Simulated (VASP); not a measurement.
**Mo: relaxation of cell and atoms with r2SCAN**

Crystal: Mo.

```
Mo
1.0
    -1.57495    1.57495    1.57495
     1.57495   -1.57495    1.57495
     1.57495    1.57495   -1.57495
Mo
1
Direct
  0.00000 0.00000 0.00000
```

- Program: VASP 6.6.1
- Task: relaxation of cell and atoms
- Functional: r2SCAN
- Potentials or basis: VASP PAW PBE potentials, release 64 (Mo_sv)
- Cutoff: 600 eV
- k mesh: 16 × 16 × 16
- Occupations: fermi-dirac, width 0.15 eV
- Spin: no spin polarisation
- Dipole correction: no
- Further INCAR settings: ALGO = Normal; EDIFF = 1e-06; IBRION = 2; EDIFFG = -0.001; NSW = 80; ISIF = 3

The relaxed volume is 15.70 Å³/atom. The relaxed cell is a = 2.732 Å, b = 2.732 Å, c = 2.732 Å, α = 109.47°, β = 109.47°, γ = 109.47°. The space group after relaxing (to 0.1 Å) is Im-3m (No. 229). The energy gained by relaxing is 0.3 meV/atom. The ionic steps are 3 and the pressure after relaxing is 0.0 GPa. The band gap on the k mesh is zero (bands 7 and 8 overlap by 5.53 eV).

Step by step:
```csv
step,energy change (eV),largest force (eV/Å),pressure (GPa),volume (Å³)
1,0.0000,0.0000,1.32,15.63
2,0.0022,0.0000,-3.61,15.92
3,-0.0003,0.0000,0.00,15.70
```

Final structure:
```
Mo
1.0
    -1.57746    1.57746    1.57746
     1.57746   -1.57746    1.57746
     1.57746    1.57746   -1.57746
Mo
1
Direct
  0.00000 0.00000 0.00000
```

Levels at points of the mesh, in eV from the Fermi level:
```tsv
k point	band 4	band 5	band 6	band 7	band 8	band 9	band 10	band 11
(0.00, 0.00, 0.00)	-35.69	-7.64	-1.40	-1.40	-1.40	1.92	1.92	15.50
(0.50, 0.00, 0.00)	-35.70	-5.56	-3.55	1.57	1.89	2.59	4.91	12.19
(0.50, 0.50, 0.50)	-36.71	-5.60	-5.60	4.13	4.13	4.13	9.45	9.45
```

It took 85 s on 1 thread of Intel(R) Xeon(R) 6975P-C (Granite Rapids), on a shared host, peak memory 0.18 GiB.

Caveat: the PAW data sets were made with another functional, which shifts forces and pressure a little.
